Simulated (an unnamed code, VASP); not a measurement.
Ti3O4: VASP beside the unnamed code

File INCAR:

```
SYSTEM = Ti3O4
PREC = Accurate
ENCUT = 520
EDIFF = 1E-7
ISMEAR = 0
SIGMA = 0.15
LREAL = .FALSE.
LASPH = .TRUE.
NELM = 60
ALGO = Normal
ISIF = 2
LWAVE = .FALSE.
LCHARG = .FALSE.
GGA = PS
NBANDS = 39
```

File KPOINTS:

```
regular mesh
0
G
  8 8 14
  0 0 0
```

File POSCAR:

```
Ti3O4
1.0
    2.9436294265     -4.0028043127     -0.0017710481
    2.9778041216      4.0275030379     -0.0082321317
   -0.0050981099     -0.0023798324      2.9053951884
Ti O
3 4
Direct
   -0.0029148008     -0.0119729225      0.5209835272
    0.4545575447      0.0010500603      0.0218710982
   -0.0060840295      0.5092903760      0.0029855572
    0.7855049952      0.8109221336      0.0306476253
    0.2847138365      0.7163995010      0.5237213103
    0.2479091167      0.2561297971     -0.0321434783
    0.7363133372      0.2181810545      0.4319343601
```

Input for the unnamed code:

```yaml
crystal:
  lattice:
    - [2.9436294265, -4.0028043127, -0.0017710481]
    - [2.9778041216, 4.0275030379, -0.0082321317]
    - [-0.0050981099, -0.0023798324, 2.9053951884]
  atoms:
    - { symbol: Ti, position: [-0.0029148008, -0.0119729225, 0.5209835272] }
    - { symbol: Ti, position: [0.4545575447, 0.0010500603, 0.0218710982] }
    - { symbol: Ti, position: [-0.0060840295, 0.509290376, 0.0029855572] }
    - { symbol: O, position: [0.7855049952, 0.8109221336, 0.0306476253] }
    - { symbol: O, position: [0.2847138365, 0.716399501, 0.5237213103] }
    - { symbol: O, position: [0.2479091167, 0.2561297971, -0.0321434783] }
    - { symbol: O, position: [0.7363133372, 0.2181810545, 0.4319343601] }
basis:
  ecutwfc: 420
kpoints:
  mp_grid: { grid: [8, 8, 14] }
hamiltonian:
  xc: pbesol
scf:
  occupations: { method: gaussian, width: 0.15 }
output:
  forces: true
  stress: true
  eigenvalues: true
```

Change from the starting cell: all atoms moved at random (sigma 0.1 Å a component), cell strained at random (sigma 0.01).

Alike in both runs: task single point; functional PBEsol; k mesh 8 × 8 × 14; occupations gaussian, width 0.15 eV; no spin polarisation.

|  | VASP | unnamed code |
| --- | --- | --- |
| version | VASP 6.6.1 | unnamed code |
| potentials or method | VASP PAW PBE potentials, release 64 (Ti_sv, O) | scalar-relativistic, plane waves, PAW |
| plane-wave cutoff (eV) | 520 | 420 |
| valence electrons in the cell | 60 | 60 |

|  | VASP | unnamed code | unnamed code less VASP |
| --- | --- | --- | --- |
| gap on the k mesh at the Fermi level (eV) | none | none | - |
| pressure (GPa) | 11.9 | 11.1 | -0.84 |
| traceless stress, the component that is largest in VASP (GPa) | 6.19 | 6.10 | -0.092 |
| rms of the force components (eV/Å) | 1.398 | 1.379 | -0.0186 |

VASP's potentials were made for PBE, not for PBEsol. Atom by atom the forces differ by 0.027 eV/Å (rms over components). A gap of «none» marks a metal or a gap that the smearing closes.

Time and hardware:

|  | VASP | unnamed code |
| --- | --- | --- |
| wall time | not given | 97 s |
| run on | 1 core | 2 threads |
| processor | AMD EPYC 9R45 (Zen 5) | Intel Xeon at 2.5 GHz (Skylake/Cascade Lake) |
| launch command | `mpirun -np 1 vasp_std > vasp.out` | `dft run input.yaml --threads 2 --pin off --max-ram 5120MiB --backend cpu --events-out ev --progress --plain --runs-dir out` |

Each time is that of a single run on a host shared with other jobs, which can slow it. A time includes anything else that the run computed. The unnamed code was a development build.
